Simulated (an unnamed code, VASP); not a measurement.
In3Hg2 in VASP and in the unnamed code

The input POSCAR:

```
In3Hg2
1.0
    2.0527380000      3.5554450000      0.0000000000
   -2.0527380000      3.5554450000      0.0000000000
    0.0000000000     -2.3702940000      9.4782510000
Hg In
2 3
Direct
    0.4004600000      0.4004600000      0.2013800000
    0.5995400000      0.5995400000      0.7986200000
    0.0000000000      0.0000000000      0.0000000000
    0.7903000000      0.7903000000      0.3709000000
    0.2097000000      0.2097000000      0.6291000000
```

File INCAR.step1:

```
PREC = Accurate
ENCUT = 520
ISMEAR = 0
SIGMA = 0.0204
LREAL = F
LASPH = T
NELM = 80
NBANDS = 40
GGA = PE
ALGO = Normal
EDIFF = 1E-4
LWAVE = T
LCHARG = F
```

Contents of INCAR.step2:

```
PREC = Accurate
ENCUT = 520
EDIFF = 1E-7
ISMEAR = 0
SIGMA = 0.0204
LREAL = F
LASPH = T
NELM = 80
ALGO = Normal
ISIF = 2
LWAVE = F
LCHARG = F
METAGGA = R2SCAN
LMIXTAU = T
NBANDS = 40
ISTART = 1
```

File KPOINTS:

```
regular mesh
0
Gamma
  7 7 7
```

Input for the unnamed code:

```yaml
crystal:
  lattice:
    - [2.052738, 3.555445, 0.0]
    - [-2.052738, 3.555445, 0.0]
    - [0.0, -2.370294, 9.478251]
  atoms:
    - { symbol: Hg, position: [0.40046, 0.40046, 0.20138] }
    - { symbol: Hg, position: [0.59954, 0.59954, 0.79862] }
    - { symbol: In, position: [0.0, 0.0, 0.0] }
    - { symbol: In, position: [0.7903, 0.7903, 0.3709] }
    - { symbol: In, position: [0.2097, 0.2097, 0.6291] }
  symmetry: { tolerance: 0.0003 }
kpoints:
  mp_grid: { grid: [7, 7, 7], shift: [0, 0, 0] }
  band_path:
    path:
      - [0.0, 0.0, 0.0]
      - [0.0, 0.0, 0.5]
      - [0.32291021, -0.32291021, 0.5]
      - [0.32291021, -0.35417958, 0.17708979]
      - [0.5, 0.0, 0.0]
      - [0.0, 0.0, 0.0]
      - [0.3385449, -0.3385449, 0.0]
      - [0.32291021, -0.3385449, 0.3385449]
      - [0.0, -0.5, 0.5]
      - [0.0, 0.0, 0.0]
    npoints: 6
magnetization:
  spin_polarized: false
scf:
  occupations: { method: gaussian, width: 0.0204 }
  lower_state_search: "off"
  max_iter: 200
hamiltonian:
  pseudopotentials: { kind: paw }
  xc: r2scan
basis:
  ecutwfc: 500
  fft_grid_basis: typed
output:
  forces: true
  stress: true
  eigenvalues: true
  bader: true
  populations: true
  elf: true
  write_potential: true
  volumetric_format: npy
  dos:
    e_range: [-12, 8]
    de: 0.05
    projected: { site_lists: { Hg: [Hg], In: [In] } }
checkpoint:
  read: saved_state
```

Alike in both runs: task single point; functional r2SCAN; k mesh 7 × 7 × 7; occupations gaussian, width 0.0204 eV; no spin polarisation.

```csv
,VASP,unnamed code
version,VASP 6.6.1,unnamed code
potentials or method,"VASP PAW PBE potentials, release 64 (Hg, In_d)",PAW plane waves
plane-wave cutoff (eV),520,500
valence electrons in the cell,63,79
```

|  | VASP | unnamed code | unnamed code less VASP |
| --- | --- | --- | --- |
| pressure (GPa) | 0.8 | 0.6 | -0.14 |
| traceless stress, the component that is largest in VASP (GPa) | 0.32 | 0.32 | +0.006 |
| rms of the force components (eV/Å) | 0.393 | 0.384 | -0.0096 |

VASP's potentials were made for PBE, not for r2SCAN. Atom by atom the forces differ by 0.010 eV/Å (rms over components). VASP's potentials hold 63 valence electrons a cell and the unnamed code's 79, so a difference there can come from the potentials and not from the codes. The unnamed code's warnings: structure snapped to symmetry.

Neither program's run includes spin-orbit coupling.
